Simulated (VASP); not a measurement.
# Mo60S119 (a cell with a defect) in VASP: a series of runs, part 2 of 2

VASP 6.6.1. Earlier steps stand in the parts before.

## (3) Single point, PBE

The input, INCAR:

```
SYSTEM = Mo60S119
  PREC = Accurate
  ENCUT = 400
  EDIFF = 1E-6
  ISMEAR = -1
  SIGMA = 0.01
  LREAL = Auto
  LASPH = .TRUE.
  NELM = 120
  ALGO = Normal
  ISIF = 2
  LWAVE = .FALSE.
  LCHARG = .FALSE.
  GGA = PE
  NELECT = 1552.0
  NBANDS = 872
  GGA_COMPAT = .FALSE.
  LUSENCCL = .FALSE.
```

The input, KPOINTS:

```
regular mesh
0
G
  1 1 1
  0 0 0
```

The input, POSCAR:

```
Mo60S119
1.0
   15.6116446600      0.0000001422      0.0000000000
   -0.0000001477     16.2240970400      0.0000000000
    0.0000000000      0.0000000000     12.0827026900
Mo S
60 119
Direct
    0.0003016561      0.2224005136      0.2517810307
    0.1004745747      0.0558444702      0.2515626229
    0.0000463044      0.1112407992      0.7502587853
    0.1000869091      0.2779168336      0.7498338042
    0.0004959262      0.5552410931      0.2505729888
    0.1011835226      0.3889286399      0.2509379502
[... 171 lines left out ...]
    0.7998234604      0.7776984142      0.1208996480
    0.9000373137      0.9444809897      0.1214445666
```

Potentials or basis: VASP PAW PBE potentials, release 64 (Mo_sv, S).

On the command line:

```sh
$ cat potpaw_PBE.64/Mo_sv/POTCAR potpaw_PBE.64/S/POTCAR > POTCAR
$ mpirun -np 1 vasp_gam > vasp.out
```

OUTCAR:

```text
SYSTEM = Mo60S119
   PREC = Accurate
   ENCUT = 400
   EDIFF = 1E-6
   ISMEAR = -1
   LREAL = Auto
   LASPH = .TRUE.
   NELM = 120
   ISIF = 2
   GGA = PE
   NELECT = 1552.0

 ion  position               nearest neighbor table
   1  0.000  0.222  0.252-  68 2.39  63 2.39 163 2.39  67 2.39 159 2.39  64 2.39   2 3.12  54 3.12
                            50 3.13   6 3.13  13 3.13  49 3.13
   2  0.100  0.056  0.252-  63 2.39  91 2.39  67 2.39  80 2.39  84 2.39  87 2.40  14 3.12   1 3.12
                            50 3.13   9 3.13  21 3.13  13 3.13
   3  0.000  0.111  0.750- 157 2.39  62 2.39  61 2.39  66 2.39  65 2.39 161 2.39  52 3.12   4 3.12
                            15 3.12  60 3.12  12 3.12  51 3.12
   4  0.100  0.278  0.750-  61 2.39  74 2.39  89 2.39  85 2.39  70 2.39  65 2.39  19 3.12  16 3.12
                             7 3.12   3 3.12  15 3.12  52 3.12
   5  0.000  0.555  0.251-  71 2.39  75 2.39  72 2.39  76 2.39 167 2.39 171 2.39  10 3.12  54 3.12
                             6 3.12  58 3.13  53 3.14  17 3.14
   6  0.101  0.389  0.251-  68 2.39  64 2.39  71 2.39  75 2.40  99 2.40  95 2.42  13 3.11  17 3.11
                             5 3.12   1 3.13  54 3.14  18 3.16
   7  0.000  0.445  0.750- 165 2.39  69 2.39  74 2.39  73 2.39 169 2.39  70 2.39   8 3.12  56 3.12
                            52 3.12   4 3.12  55 3.12  19 3.12
   8  0.100  0.611  0.750-  97 2.39  69 2.39  78 2.39  73 2.39  82 2.39  93 2.39  23 3.12   7 3.12
                            56 3.12  20 3.12  11 3.12  19 3.12
   9  0.000  0.889  0.251-  84 2.39 175 2.39  79 2.39 179 2.39  83 2.39  80 2.39  21 3.13  58 3.13
[... 220 lines left out ...]
 178  0.800  0.778  0.121-  58 2.39  57 2.39  46 2.39
 179  0.900  0.944  0.121-   9 2.39  50 2.39  57 2.39

  LATTYP: Found a simple orthorhombic cell.
 ALAT       =    12.0827026900
 B/A-ratio  =     1.2920656132
 C/A-ratio  =     1.3427539729

  Lattice vectors:

 A1 = (   0.0000000000,   0.0000000000,  12.0827026900)
 A2 = (  15.6116446600,   0.0000001422,   0.0000000000)
 A3 = (  -0.0000001477,  16.2240970400,   0.0000000000)

Analysis of symmetry for initial positions (statically):
=====================================================================
 Subroutine PRICEL returns:
 Original cell was already a primitive cell.

 Routine SETGRP: Setting up the symmetry group for a
 simple orthorhombic supercell.

 Subroutine GETGRP returns: Found  1 space group operations
 (whereof  1 operations were pure point group operations)
 out of a pool of  8 trial point group operations.

The static configuration has the point symmetry C_1 .

Analysis of symmetry for dynamics (positions and initial velocities):
=====================================================================
 Subroutine PRICEL returns:
 Original cell was already a primitive cell.

 Routine SETGRP: Setting up the symmetry group for a
 simple orthorhombic supercell.

 Subroutine GETGRP returns: Found  1 space group operations
 (whereof  1 operations were pure point group operations)
 out of a pool of  8 trial point group operations.

The dynamic configuration has the point symmetry C_1 .

 Subroutine INISYM returns: Found  1 space group operations
 (whereof  1 operations are pure point group operations),
 and found     1 'primitive' translations

----------------------------------------------------------------------------------------

                                     Primitive cell

  volume of cell :    3060.3654

  direct lattice vectors                    reciprocal lattice vectors
    15.611644660  0.000000142  0.000000000     0.064054750  0.000000001 -0.000000000
    -0.000000148 16.224097040  0.000000000    -0.000000001  0.061636712  0.000000000
     0.000000000  0.000000000 12.082702690     0.000000000 -0.000000000  0.082762940

  length of vectors
    15.611644660 16.224097040 12.082702690     0.064054750  0.061636712  0.082762940

  position of ions in fractional coordinates (direct lattice)
     0.000301656  0.222400514  0.251781031
     0.100474575  0.055844470  0.251562623
     0.000046304  0.111240799  0.750258785
     0.100086909  0.277916834  0.749833804
     0.000495926  0.555241093  0.250572989
     0.101183523  0.388928640  0.250937950
[... 103 lines left out ...]
     0.500045773  0.055548646  0.619908528
     0.400048872  0.113228259  0.379774247
   k-points           NKPTS =      1   k-points in BZ     NKDIM =      1   number of bands    NBANDS=    872
   number of dos      NEDOS =    301   number of ions     NIONS =    179
   total plane-waves  NPLWV = 933120
   dimension x,y,z NGX =   108 NGY =  108 NGZ =   80
   dimension x,y,z NGXF=   216 NGYF=  216 NGZF=  160
   ions per type =              60 119
   NGX,Y,Z   is equivalent  to a cutoff of  11.50, 11.07, 11.01 a.u.
   NGXF,Y,Z  is equivalent  to a cutoff of  23.00, 22.13, 22.01 a.u.
 SYSTEM =  Mo60S119
   PREC   = accura    normal or accurate (medium, high low for compatibility)
   ISTART =      0    job   : 0-new  1-cont  2-samecut
   ICHARG =      2    charge: 1-file 2-atom 10-const
   ISPIN  =      1    spin polarized calculation?
   LNONCOLLINEAR =      F non collinear calculations
   LSORBIT =      F    spin-orbit coupling
   LASPH  =      T    aspherical Exc in radial PAW
   ENCUT  =  400.0 eV  29.40 Ry    5.42 a.u.  25.46 26.46 19.70*2*pi/ulx,y,z
   NELM   =    120;   NELMIN=  2; NELMDL= -5     # of ELM steps
   EDIFF  = 0.1E-05   stopping-criterion for ELM
   LREAL  =      T    real-space projection
   EDIFFG = 0.1E-04   stopping-criterion for IOM
   NSW    =      0    number of steps for IOM
   IBRION =     -1    ionic relax: 0-MD 1-quasi-New 2-CG
   NFREE  =      0    steps in history (QN), initial steepest desc. (CG)
   ISIF   =      2    stress and relaxation
   ISYM   =      2    0-nonsym 1-usesym 2-fastsym
   POTIM  = 0.5000    time-step for ionic-motion
   TEBEG  =    0.0;   TEEND  =   0.0 temperature during run
   PSTRESS=    0.0 pullay stress
   NELECT =    1552.0000    total number of electrons
   NUPDOWN=      -1.0000    fix difference up-down
   EMIN   =  10.00;   EMAX   =-10.00  energy-range for DOS
   EFERMI =   0.00;   METHOD = LEGACY
   ISMEAR =    -1;   SIGMA  =   0.01  broadening in eV -4-tet -1-fermi 0-gaus
   EFERMI_NEDOS =   21; number of points for ismear=-14 and -15
   IALGO  =     38    algorithm
   IMIX   =      4    mixing-type and parameters
     AMIX     =   0.40;   BMIX     =  1.00
     AMIX_MAG =   1.60;   BMIX_MAG =  1.00
  volume/ion in A,a.u.               =      17.10       115.38
  Fermi-wavevector in a.u.,A,eV,Ry     =   1.305512  2.467061 23.189259  1.704362
  Thomas-Fermi vector in A             =   2.436376
   LORBIT       =      0    0 simple, 1 ext, 2 COOP (PROOUT), +10 PAW based schemes
   GGA     = PE    functional components
   LHFCALC =     F    Hartree Fock is set to
   AEXX    =    0.0000 exact exchange contribution
   IVDW    =     0    specifies the selected vdW correction
   LEPSILON=     F    determine dielectric tensor
   LRPA    =     F    only Hartree local field effects (RPA)
 non-spin polarized calculation
  energy-cutoff  :      400.00
  volume of cell :     3060.37
 maximum number of plane-waves:     27791
 NGX is ok and might be reduce to   108

 number of electron    1552.0000404 magnetization

 Free energy of the ion-electron system (eV)
  ---------------------------------------------------
  ext. energy  EPLUGINS =         0.00000000
  ---------------------------------------------------
  free energy    TOTEN  =     -1312.89890762 eV

  energy without entropy =    -1312.89890762  energy(sigma->0) =    -1312.89890762

 E-fermi :   7.7488     XC(G=0): -11.0697

 val. band max:        7.4110335733   @ k =   0.0000   0.0000   0.0000
 cond. band min:       8.0564980773   @ k =   0.0000   0.0000   0.0000
 fundamental gap:      0.6454645040
 Fermi energy:         7.7487872129

 k-point     1 :       0.0000    0.0000    0.0000
  band No.  band energies     occupation
      1     -53.4244      2.00000
      2     -53.4172      2.00000
      3     -53.4166      2.00000
      4     -53.4131      2.00000
      5     -53.4124      2.00000
      6     -53.4098      2.00000
[... 780 lines left out ...]
    787       9.1865      0.00000
    788       9.2021      0.00000
 [bands above 788 left out]

------------------------ aborting loop because EDIFF is reached ----------------------------------------

  FORCE on cell =-STRESS in cart. coord.  units (eV):
  Direction    XX          YY          ZZ          XY          YZ          ZX
  --------------------------------------------------------------------------------------
  -------------------------------------------------------------------------------------
  Total       96.5892846     97.1747605     55.7118812     -0.0123187     -0.0055499      0.0077617
  in kB       50.5668906     50.8734018     29.1665542     -0.0064492     -0.0029055      0.0040634
  external PRESSURE =      43.5356155 kB  Pullay stress =       0.0000000 kB

 VOLUME and BASIS-vectors are now :
 -----------------------------------------------------------------------------
  energy-cutoff  :      400.00
  volume of cell :     3060.37
      direct lattice vectors                 reciprocal lattice vectors
    15.611644660  0.000000142  0.000000000     0.064054750  0.000000001 -0.000000000
    -0.000000148 16.224097040  0.000000000    -0.000000001  0.061636712  0.000000000
     0.000000000  0.000000000 12.082702690     0.000000000 -0.000000000  0.082762940

 POSITION                                       TOTAL-FORCE (eV/Angst)
 -----------------------------------------------------------------------------------
      0.00471      3.60825      3.04220        -0.000702      0.000513     -0.000285
      1.56857      0.90603      3.03956         0.000181     -0.000356     -0.001248
      0.00072      1.80478      9.06515        -0.001077      0.000651      0.001337
      1.56252      4.50895      9.06002         0.001387     -0.000736      0.000274
      0.00774      9.00829      3.02760         0.000648      0.000510     -0.001379
      1.57964      6.31002      3.03201        -0.005201     -0.003366     -0.005612
[... 171 lines left out ...]
     12.48656     12.61745      1.46079        -0.001425      0.000252      0.013997
     14.05106     15.32335      1.46738         0.000381      0.000128      0.013174
 -----------------------------------------------------------------------------------
    total drift:                               -0.000986     -0.000705     -0.001920

  FREE ENERGIE OF THE ION-ELECTRON SYSTEM (eV)
  ---------------------------------------------------
  free  energy   TOTEN  =     -1312.8989076174 eV

  energy  without entropy=    -1312.8989076174  energy(sigma->0) =    -1312.89890762
```

Wall time 8.2 min (1 × NVIDIA H100 80GB with 1 thread of AMD EPYC 7R13 (Zen 3), shared host); peak memory 2.3 GiB.

What came out:

```yaml
Free_energy: -1312.8989 eV
Largest_force: 0.028 eV/Å
```

Levels at points of the mesh, in eV from the Fermi level:
| k point | band 772 | band 773 | band 774 | band 775 | band 776 | band 777 | band 778 | band 779 | band 780 | band 781 |
| --- | --- | --- | --- | --- | --- | --- | --- | --- | --- | --- |
| (0.00, 0.00, 0.00) | -0.49 | -0.49 | -0.38 | -0.38 | -0.34 | 0.31 | 0.90 | 0.92 | 1.19 | 1.20 |

Caveat: the k points lie up to 0.52 Å⁻¹ apart; the cell carries a net charge on a neutralising background, which shifts energy and pressure; the cell is charged against a uniform background, so pressure and absolute levels hang on convention.
